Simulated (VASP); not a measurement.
## GaP: single point with HSE06

The system is GaP.

```
Ga P
1.0
     0.06827    2.72541    2.72541
     2.72541    0.06827    2.72541
     2.79368    2.79368    0.00000
Ga P
1 1
Direct
  0.00332 0.00332 0.99668
  0.24668 0.24668 0.25332
```

This cell differs from its parent crystal: shear xy strain +5.0%.

- Program: VASP 6.6.1
- Task: single point
- Functional: HSE06
- Potentials or basis: VASP PAW PBE potentials, release 64 (Ga_d, P)
- Cutoff: 520 eV
- k mesh: 6 × 6 × 6
- Occupations: gaussian, width 0.01 eV
- Spin: no spin polarisation
- Dipole correction: no
- Grid for exact exchange (PRECFOCK): Normal
- Further INCAR settings: ALGO = Normal; EDIFF = 1e-06; NBANDS = 16
- Share of exact exchange: 0.25
- Screening parameter: 0.2079 1/Å

- Pressure: 0.6 GPa
- Largest force: 0.005 eV/Å
- Band gap on the k mesh: 1.78 eV (least direct gap 2.47 eV)

Forces on the atoms (eV/Å):
```
Ga   0.000  0.000  0.005
P    0.000  0.000 -0.005
```

Stress tensor (GPa, compression positive):
```
 0.68 -3.67  0.00
-3.67  0.68  0.00
 0.00  0.00  0.53
```

Levels at points of the mesh, in eV from the valence-band top:
```
           k point  band 7  band 8  band 9  band 10  band 11  band 12
(0.00, 0.00, 0.00)   -0.39   -0.23    0.00     2.47     4.26     4.69
(0.50, 0.00, 0.00)   -7.39   -1.60   -1.48     2.03     5.19     5.38
(0.50, 0.50, 0.00)   -7.54   -3.43   -2.80     1.78     2.67    11.75
(0.00, 0.00, 0.50)   -7.49   -1.37   -1.20     2.56     5.45     5.66
(0.50, 0.00, 0.50)   -7.53   -3.13   -3.13     2.08     2.35    11.51
```

Run time: 58 min on 2 MPI ranks on Intel(R) Xeon(R) Platinum 8259CL CPU @ 2.50GHz (Skylake/Cascade Lake) (shared host), peak memory 0.29 GiB a rank.

Caveat: the cell differs from its parent crystal (shear xy strain +5.0%); the PAW data sets were made with another functional, which shifts forces and pressure a little. A k mesh can miss the band edges.
